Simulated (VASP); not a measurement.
Wanted: the native input for a VASP 6.6.1 run.

* Task: single point
* Functional: PBE
* Potentials or basis: VASP PAW PBE potentials, release 64 (Sn_d, Se)
* Cutoff: 520 eV
* k mesh: 12 × 12 × 6
* Occupations: gaussian, width 0.05 eV
* Spin: no spin polarisation
* Dipole correction: no
* Further INCAR settings: ALGO = Normal; EDIFF = 1e-06; NBANDS = 20

The structure of SnSe2 lies in POSCAR:

```
SnSe2
1.0
    3.8109987816      0.0000000000      0.0000000000
   -1.9054993908      3.6717192065      0.0000000000
    0.0000000000      0.0000000000      6.1370000000
Sn Se
1 2
Direct
    0.0000000000      0.0000000000      0.0000000000
    0.3333333333      0.6666666667      0.2500000000
    0.6666666667      0.3333333333      0.7500000000
```

This cell differs from its parent crystal: strain +0.1125 x Voigt [0, 1, 0, 0, 0, 0].

These files were run (other wordings do the same):

INCAR

```
SYSTEM = SnSe2
ALGO = Normal
EDIFF = 1E-6
ENCUT = 520
GGA = PE
ISIF = 2
ISMEAR = 0
LASPH = .True.
LCHARG = .True.
LELF = .True.
LREAL = .False.
LVHAR = .True.
LWAVE = .False.
NBANDS = 20
NELM = 60
PREC = Accurate
SIGMA = 0.05
```

KPOINTS

```
k-points
0
Gamma
  12 12 6
  0 0 0
```

Potentials or basis: VASP PAW PBE potentials, release 64 (Sn_d, Se).

Launch:

```sh
$ cat potpaw_PBE.64/Sn_d/POTCAR potpaw_PBE.64/Se/POTCAR > POTCAR
$ mpirun -np 1 vasp_std > vasp.out
```

It gave:

- Pressure: -1.3 GPa
- Largest force: 0.093 eV/Å
- Band gap on the k mesh: 0.19 eV (least direct gap 0.20 eV)

Caveat: the cell differs from its parent crystal (strain +0.1125 x Voigt [0, 1, 0, 0, 0, 0]); the stress differs along the axes, from -6 to 1 GPa; semilocal functionals underestimate gaps, and a narrow one can read as zero; spin-orbit coupling is left out, which moves the levels of the heavy elements; this functional lacks dispersion, which binds layers or chains, so the pressure and a relaxed spacing across them are unreliable.

Wall time 4.9 min on 1 thread of Intel Xeon 8259CL (shared host), peak memory 0.5 GiB.
